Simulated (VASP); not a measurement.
# Zr2Au (I4/mmm) in VASP: electric field gradients with LDA

Aim: the electric field gradients of Zr2Au with LDA.

Everything below comes from runs of VASP 6.6.1. Logs are shortened: lines on timing, memory, paths and dates and some standing lists are left out, and cuts for length are marked.

### Step 1. The cell of the first run

It takes space group I4/mmm (No. 139, tetragonal). The conventional cell has a = 3.300 Å, b = 3.300 Å, c = 11.651 Å, α = 90.00°, β = 90.00°, γ = 90.00°. Zr (site symmetry 4mm) has 5 Au at 2.98 to 3.96 Å and 9 Zr at 3.14 to 3.72 Å within 4.0 Å. Within 4.0 Å of Au (site symmetry 4/mmm) lie 10 Zr at 2.98 to 3.96 Å and 4 Au at 3.30 Å.

### Step 2. Electric field gradients, LDA

INCAR

```
PREC = Accurate
ENCUT = 520
EDIFF = 1E-8
ISMEAR = -1
SIGMA = 0.03
LREAL = F
LASPH = T
NELM = 100
ALGO = Normal
ISIF = 2
LWAVE = F
LCHARG = F
GGA = CA
LEFG = T
NBANDS = 24
```

KPOINTS

```
Automatic mesh
0
Gamma
  15 15 15
```

POSCAR

```
Zr2Au
1.0
   -1.6501782375      1.6501782375      5.8254744962
    1.6501782375     -1.6501782375      5.8254744962
    1.6501782375      1.6501782375     -5.8254744962
Zr Au
2 1
Direct
    0.6596992600      0.6596992600      0.0000000000
    0.3403007400      0.3403007400      0.0000000000
    0.0000000000      0.0000000000      0.0000000000
```

Potentials or basis: VASP PAW LDA potentials, release 64 (Zr_sv, Au).

Launch:

```console
> cat potpaw_LDA.64/Zr_sv/POTCAR potpaw_LDA.64/Au/POTCAR > POTCAR
> mpirun -np 1 vasp_std > vasp.out
```

OUTCAR:

```text
PREC = Accurate
   ENCUT = 520
   EDIFF = 1E-8
   ISMEAR = -1
   LREAL = F
   LASPH = T
   NELM = 100
   ISIF = 2
   GGA = CA

 ion  position               nearest neighbor table
   1  0.660  0.660  0.000-   3 2.98   3 2.98   3 2.98   3 2.98   2 3.14   2 3.14   2 3.14   2 3.14
                             2 3.72
   2  0.340  0.340  0.000-   3 2.98   3 2.98   3 2.98   3 2.98   1 3.14   1 3.14   1 3.14   1 3.14
                             1 3.72
   3  0.000  0.000  0.000-   1 2.98   1 2.98   1 2.98   2 2.98   1 2.98   2 2.98   2 2.98   2 2.98

  LATTYP: Found a body centered tetragonal cell.
 ALAT       =     3.3003564750
 C/A-ratio  =     3.5302092609

  Lattice vectors:

 A1 = (  -1.6501782375,   1.6501782375,   5.8254744962)
 A2 = (   1.6501782375,  -1.6501782375,   5.8254744962)
 A3 = (   1.6501782375,   1.6501782375,  -5.8254744962)

Analysis of symmetry for initial positions (statically):
=====================================================================
 Subroutine PRICEL returns:
 Original cell was already a primitive cell.

 Routine SETGRP: Setting up the symmetry group for a
 body centered tetragonal supercell.

 Subroutine GETGRP returns: Found 16 space group operations
 (whereof 16 operations were pure point group operations)
 out of a pool of 16 trial point group operations.

The static configuration has the point symmetry D_4h.

Analysis of symmetry for dynamics (positions and initial velocities):
=====================================================================
 Subroutine PRICEL returns:
 Original cell was already a primitive cell.

 Routine SETGRP: Setting up the symmetry group for a
 body centered tetragonal supercell.

 Subroutine GETGRP returns: Found 16 space group operations
 (whereof 16 operations were pure point group operations)
 out of a pool of 16 trial point group operations.

The dynamic configuration has the point symmetry D_4h.

 Subroutine INISYM returns: Found 16 space group operations
 (whereof 16 operations are pure point group operations),
 and found     1 'primitive' translations

----------------------------------------------------------------------------------------

                                     Primitive cell

  volume of cell :      63.4531

  direct lattice vectors                    reciprocal lattice vectors
    -1.650178238  1.650178238  5.825474496     0.000000000  0.302997572  0.085829918
     1.650178238 -1.650178238  5.825474496     0.302997572  0.000000000  0.085829918
     1.650178238  1.650178238 -5.825474496     0.302997572  0.302997572  0.000000000

  length of vectors
     6.275534203  6.275534203  6.275534203     0.314919519  0.314919519  0.428503276

  position of ions in fractional coordinates (direct lattice)
     0.659699260  0.659699260  0.000000000
     0.340300740  0.340300740  0.000000000
     0.000000000  0.000000000  0.000000000

  ion indices of the primitive-cell ions
   primitive index   ion index
                 1           1
                 2           2
                 3           3

----------------------------------------------------------------------------------------

 KPOINTS: Automatic mesh

Automatic generation of k-mesh.
 Grid dimensions read from file:
 generate k-points for:   15   15   15

 Generating k-lattice:

  Cartesian coordinates                     Fractional coordinates (reciprocal lattice)
     0.000000000  0.020199838  0.005721995     0.066666667  0.000000000 -0.000000000
     0.020199838  0.000000000  0.005721995     0.000000000  0.066666667 -0.000000000
     0.020199838  0.020199838  0.000000000     0.000000000  0.000000000  0.066666667

  Length of vectors
     0.020994635  0.020994635  0.028566885

  Shift w.r.t. Gamma in fractional coordinates (k-lattice)
     0.000000000  0.000000000  0.000000000

 Subroutine IBZKPT returns following result:
 ===========================================

 Found    288 irreducible k-points:

 Following reciprocal coordinates:
            Coordinates               Weight
  0.000000  0.000000  0.000000      1.000000
  0.066667 -0.000000  0.000000      8.000000
  0.133333 -0.000000  0.000000      8.000000
  0.200000  0.000000  0.000000      8.000000
  0.266667 -0.000000  0.000000      8.000000
  0.333333 -0.000000  0.000000      8.000000
[... 16 lines left out ...]
  0.133333  0.133333  0.000000      8.000000
  0.200000  0.133333  0.000000     16.000000
 [... further k-points ...]
   k-points           NKPTS =    288   k-points in BZ     NKDIM =    288   number of bands    NBANDS=     24
   number of dos      NEDOS =    301   number of ions     NIONS =      3
   total plane-waves  NPLWV = 110592
   dimension x,y,z NGX =    48 NGY =   48 NGZ =   48
   dimension x,y,z NGXF=    96 NGYF=   96 NGZF=   96
   ions per type =               2   1
   NGX,Y,Z   is equivalent  to a cutoff of  12.72, 12.72, 12.72 a.u.
   NGXF,Y,Z  is equivalent  to a cutoff of  25.43, 25.43, 25.43 a.u.
 SYSTEM =  unknown system
   PREC   = accura    normal or accurate (medium, high low for compatibility)
   ISTART =      0    job   : 0-new  1-cont  2-samecut
   ICHARG =      2    charge: 1-file 2-atom 10-const
   ISPIN  =      1    spin polarized calculation?
   LNONCOLLINEAR =      F non collinear calculations
   LSORBIT =      F    spin-orbit coupling
   LASPH  =      T    aspherical Exc in radial PAW
   ENCUT  =  520.0 eV  38.22 Ry    6.18 a.u.  11.67 11.67 11.67*2*pi/ulx,y,z
   NELM   =    100;   NELMIN=  2; NELMDL= -5     # of ELM steps
   EDIFF  = 0.1E-07   stopping-criterion for ELM
   LREAL  =      F    real-space projection
   EDIFFG = 0.1E-06   stopping-criterion for IOM
   NSW    =      0    number of steps for IOM
   IBRION =     -1    ionic relax: 0-MD 1-quasi-New 2-CG
   NFREE  =      0    steps in history (QN), initial steepest desc. (CG)
   ISIF   =      2    stress and relaxation
   ISYM   =      2    0-nonsym 1-usesym 2-fastsym
   POTIM  = 0.5000    time-step for ionic-motion
   TEBEG  =    0.0;   TEEND  =   0.0 temperature during run
   PSTRESS=    0.0 pullay stress
   NELECT =      35.0000    total number of electrons
   NUPDOWN=      -1.0000    fix difference up-down
   EMIN   =  10.00;   EMAX   =-10.00  energy-range for DOS
   EFERMI =   0.00;   METHOD = LEGACY
   ISMEAR =    -1;   SIGMA  =   0.03  broadening in eV -4-tet -1-fermi 0-gaus
   EFERMI_NEDOS =   21; number of points for ismear=-14 and -15
   IALGO  =     38    algorithm
   IMIX   =      4    mixing-type and parameters
     AMIX     =   0.40;   BMIX     =  1.00
     AMIX_MAG =   1.60;   BMIX_MAG =  1.00
  volume/ion in A,a.u.               =      21.15       142.73
  Fermi-wavevector in a.u.,A,eV,Ry     =   1.342600  2.537145 24.525504  1.802574
  Thomas-Fermi vector in A             =   2.470741
   LORBIT       =      0    0 simple, 1 ext, 2 COOP (PROOUT), +10 PAW based schemes
   GGA     = CA    functional components
   LHFCALC =     F    Hartree Fock is set to
   AEXX    =    0.0000 exact exchange contribution
   IVDW    =     0    specifies the selected vdW correction
   LEPSILON=     F    determine dielectric tensor
   LRPA    =     F    only Hartree local field effects (RPA)
 non-spin polarized calculation
  energy-cutoff  :      520.00
  volume of cell :       63.45
 maximum number of plane-waves:      1734
   NGX = 23   NGY = 23   NGZ = 23

 number of electron      35.0000000 magnetization

 Free energy of the ion-electron system (eV)
  ---------------------------------------------------
  ext. energy  EPLUGINS =         0.00000000
  ---------------------------------------------------
  free energy    TOTEN  =       -24.26763266 eV

  energy without entropy =      -24.26310339  energy(sigma->0) =      -24.26536803

 E-fermi :   9.1854     XC(G=0): -11.7721

 val. band max:        9.1824321532   @ k =  -0.4667  -0.4667   0.4667
 cond. band min:       9.1902051979   @ k =   0.2000   0.2000   0.0667
 fundamental gap:      0.0077730447
 Fermi energy:         9.1854489527

 k-point     1 :       0.0000    0.0000    0.0000
  band No.  band energies     occupation
      1     -39.6423      2.00000
      2     -39.5210      2.00000
      3     -18.0399      2.00000
      4     -17.6730      2.00000
      5     -17.6730      2.00000
      6     -17.5055      2.00000
[... 16 lines left out ...]
     23      11.6335      0.00000
     24      11.9163      0.00000

 k-point     2 :       0.0667   -0.0000    0.0000
  band No.  band energies     occupation
      1     -39.6395      2.00000
      2     -39.5209      2.00000
      3     -18.0357      2.00000
      4     -17.7004      2.00000
      5     -17.6689      2.00000
      6     -17.4971      2.00000
[... 16 lines left out ...]
     23      12.0499      0.00000
     24      12.2545      0.00000

 k-point     3 :       0.1333   -0.0000    0.0000
  band No.  band energies     occupation
      1     -39.6315      2.00000
      2     -39.5207      2.00000
      3     -18.0251      2.00000
      4     -17.7668      2.00000
      5     -17.6569      2.00000
      6     -17.5085      2.00000
[... 16 lines left out ...]
     23      12.4110      0.00000
     24      12.7294      0.00000

 k-point     4 :       0.2000    0.0000    0.0000
  band No.  band energies     occupation
      1     -39.6191      2.00000
      2     -39.5209      2.00000
      3     -18.0152      2.00000
      4     -17.8510      2.00000
      5     -17.6383      2.00000
      6     -17.5692      2.00000
[... 16 lines left out ...]
     23      12.7059      0.00000
     24      12.9285      0.00000

 k-point     5 :       0.2667   -0.0000    0.0000
  band No.  band energies     occupation
      1     -39.6036      2.00000
      2     -39.5224      2.00000
      3     -18.0175      2.00000
      4     -17.9378      2.00000
      5     -17.6206      2.00000
      6     -17.6148      2.00000
[... 451 lines left out ...]
 k-point    22 :      -0.0667    0.0667    0.0000
  band No.  band energies     occupation
      1     -39.6368      2.00000
      2     -39.5206      2.00000
      3     -18.0328      2.00000
      4     -17.7002      2.00000
      5     -17.6916      2.00000
      6     -17.4877      2.00000
[... 16 lines left out ...]
     23      11.6928      0.00000
     24      12.2852      0.00000

 k-point    23 :       0.1333    0.1333    0.0000
  band No.  band energies     occupation
      1     -39.6208      2.00000
      2     -39.5202      2.00000
      3     -18.0065      2.00000
      4     -17.7573      2.00000
      5     -17.7443      2.00000
      6     -17.5297      2.00000
[... 16 lines left out ...]
     23      12.0164      0.00000
     24      12.3240      0.00000

 k-point    24 :       0.2000    0.1333    0.0000
  band No.  band energies     occupation
      1     -39.6088      2.00000
      2     -39.5201      2.00000
      3     -17.9956      2.00000
      4     -17.8355      2.00000
      5     -17.7321      2.00000
      6     -17.5785      2.00000
[... 16 lines left out ...]
     23      12.0212      0.00000
     24      12.3952      0.00000

 [... further k-points ...]

------------------------ aborting loop because EDIFF is reached ----------------------------------------

  FORCE on cell =-STRESS in cart. coord.  units (eV):
  Direction    XX          YY          ZZ          XY          YZ          ZX
  --------------------------------------------------------------------------------------
  -------------------------------------------------------------------------------------
  Total       -2.7004457     -2.7004457     -2.7251354      0.0000000      0.0000000      0.0000000
  in kB      -68.1856559    -68.1856559    -68.8090650      0.0000000      0.0000000      0.0000000
  external PRESSURE =     -68.3934589 kB  Pullay stress =       0.0000000 kB

 VOLUME and BASIS-vectors are now :
 -----------------------------------------------------------------------------
  energy-cutoff  :      520.00
  volume of cell :       63.45
      direct lattice vectors                 reciprocal lattice vectors
    -1.650178238  1.650178238  5.825474496     0.000000000  0.302997572  0.085829918
     1.650178238 -1.650178238  5.825474496     0.302997572  0.000000000  0.085829918
     1.650178238  1.650178238 -5.825474496     0.302997572  0.302997572  0.000000000

 POSITION                                       TOTAL-FORCE (eV/Angst)
 -----------------------------------------------------------------------------------
      0.00000      0.00000      7.68612         0.000000      0.000000     -0.029023
      0.00000      0.00000      3.96483         0.000000      0.000000      0.029023
      0.00000      0.00000      0.00000        -0.000000     -0.000000     -0.000000
 -----------------------------------------------------------------------------------
    total drift:                                0.000000      0.000000     -0.000000

  FREE ENERGIE OF THE ION-ELECTRON SYSTEM (eV)
  ---------------------------------------------------
  free  energy   TOTEN  =       -24.2676326633 eV

  energy  without entropy=      -24.2631033929  energy(sigma->0) =      -24.26536803

 Electric field gradients (V/A^2)
---------------------------------------------------------------------
 ion       V_xx      V_yy      V_zz      V_xy      V_xz      V_yz
---------------------------------------------------------------------
   1      -3.663    -3.663     7.325    -0.000    -0.000    -0.000
   2      -3.663    -3.663     7.325    -0.000    -0.000    -0.000
   3      99.797    99.797  -199.594    -0.001    -0.000    -0.000
---------------------------------------------------------------------

 Electric field gradients after diagonalization (V/A^2)
 (convention: |V_zz| > |V_xx| > |V_yy|)
----------------------------------------------------------------------
 ion       V_xx      V_yy      V_zz     asymmetry (V_yy - V_xx)/ V_zz
----------------------------------------------------------------------
   1      -3.663    -3.663     7.325       0.000
   2      -3.663    -3.663     7.325       0.000
   3      99.798    99.796  -199.594       0.000
----------------------------------------------------------------------

           NMR quadrupolar parameters

 Cq : quadrupolar parameter    Cq=e*Q*V_zz/h
 eta: asymmetry parameters     (V_yy - V_xx)/ V_zz
 Q  : nuclear electric quadrupole moment in mb (millibarn)
----------------------------------------------------------------------
 ion       Cq(MHz)       eta       Q (mb)
----------------------------------------------------------------------
   1       0.018       0.000       1.000
   2       0.018       0.000       1.000
   3      -0.483       0.000       1.000
----------------------------------------------------------------------
```

Wall time 20 min (1 thread of Intel Xeon 8481C, shared host); peak memory 0.57 GiB.

What came out:

| Item | Value |
| --- | --- |
| Free energy | -24.2676 eV |
| Pressure | -6.8 GPa |
| Largest force | 0.029 eV/Å |
| Band gap on the k mesh | zero (an odd number of electrons rules out a gap without spin polarisation) |
| Largest electric field gradient by atom | Zr +7.3; Au -199.6 V/Å² |

Forces on the atoms (eV/Å):
```
Zr   0.000  0.000 -0.029
Zr   0.000  0.000  0.029
Au   0.000  0.000  0.000
```

Electric field gradients, principal values (V/Å²):
```
atom   least  middle  greatest (by size)
1 Zr  -3.663  -3.663               7.325
2 Zr  -3.663  -3.663               7.325
3 Au  99.796  99.798            -199.594
```

Caveat: the cell stands under tension; without QUAD_EFG the Cq values of the log hold for a quadrupole moment of 1 mb, not for the nuclei; spin-orbit coupling is left out, which moves the levels of the heavy elements.
